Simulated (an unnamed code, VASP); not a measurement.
Mg3ZrN2 in VASP and in the unnamed code

The input INCAR:

```
SYSTEM = Mg3ZrN2
  PREC = Accurate
  ENCUT = 600
  EDIFF = 1E-7
  ISMEAR = 0
  SIGMA = 0.2
  LREAL = .False.
  LASPH = .True.
  NELM = 80
  ALGO = Normal
  ISIF = 3
  LWAVE = .False.
  LCHARG = .False.
  GGA = PE
  IBRION = 2
  NSW = 36
  EDIFFG = -0.08
```

KPOINTS

```
Automatic mesh
0
Gamma
  4 4 4
  0 0 0
```

Contents of POSCAR:

```
Mg3ZrN2
1.0
    4.6010861500      0.0000000000      0.0000000000
    0.0000000000      4.6010861500      0.0000000000
    0.0000000000      0.0000000000      4.3839469200
Mg Zr N
3 1 2
Direct
    0.0000000000      0.5000000000      0.5000000000
    0.5000000000      0.0000000000      0.5000000000
    0.0000000000      0.0000000000      0.0000000000
    0.0000000000      0.0000000000      0.5000000000
    0.5000000000      0.5000000000      0.5000000000
    0.5000000000      0.5000000000      0.0000000000
```

Input for the unnamed code:

```yaml
crystal:
  lattice:
    - [4.60108615, 0.0, 0.0]
    - [0.0, 4.60108615, 0.0]
    - [0.0, 0.0, 4.38394692]
  atoms:
    - { symbol: Mg, position: [0.0, 0.5, 0.5] }
    - { symbol: Mg, position: [0.5, 0.0, 0.5] }
    - { symbol: Mg, position: [0.0, 0.0, 0.0] }
    - { symbol: Zr, position: [0.0, 0.0, 0.5] }
    - { symbol: "N", position: [0.5, 0.5, 0.5] }
    - { symbol: "N", position: [0.5, 0.5, 0.0] }
basis:
  ecutwfc: 420
kpoints:
  mp_grid: { grid: [4, 4, 4] }
hamiltonian:
  xc: pbe
scf:
  occupations: { method: gaussian, width: 0.2 }
  lower_state_search: "off"
output:
  forces: true
  stress: true
  eigenvalues: true
relax:
  adjacent_minimum: "off"
  f_tol: 0.08
  max_steps: 16
  cell: { stress_tol: 0.8 }
```

Alike in both runs: task relaxation of cell and atoms; functional PBE; k mesh 4 × 4 × 4; occupations gaussian, width 0.2 eV; no spin polarisation.

```csv
,VASP,unnamed code
version,VASP 6.6.1,unnamed code
potentials or method,"VASP PAW PBE potentials, release 64 (Mg, Zr_sv, N), cutoff 600 eV","scalar-relativistic, plane waves, PAW"
valence electrons in the cell,28,52
```

```csv
,VASP,unnamed code,unnamed code less VASP
"gap on the k mesh at the Fermi level, each at its own relaxed structure (eV)",none,none,-
relaxed volume (Å³/atom),24.95,25.28,+0.329
relaxed cell length with the largest relative difference (Å),5.552,5.635,+0.0830
```

A gap of «none» marks a metal or a gap that the smearing closes. VASP's potentials hold 28 valence electrons a cell and the unnamed code's 52, so a difference there can come from the potentials and not from the codes.

Noted on VASP's run: the volume moved by over 15 %.

How long it took:

- unnamed code: 60 s of wall time on 1 thread of an Intel Xeon Platinum 8259CL (Skylake/Cascade Lake), started by `dft run input.yaml --threads 1 --pin off --max-ram 2560MiB --backend cpu --events-out ev --progress --plain --runs-dir out`.

Each run was timed once on a shared host, so it is rough. The unnamed code's time covers its whole relaxation, of 10 steps. The unnamed code was a development build. These times show the scale of the cost.
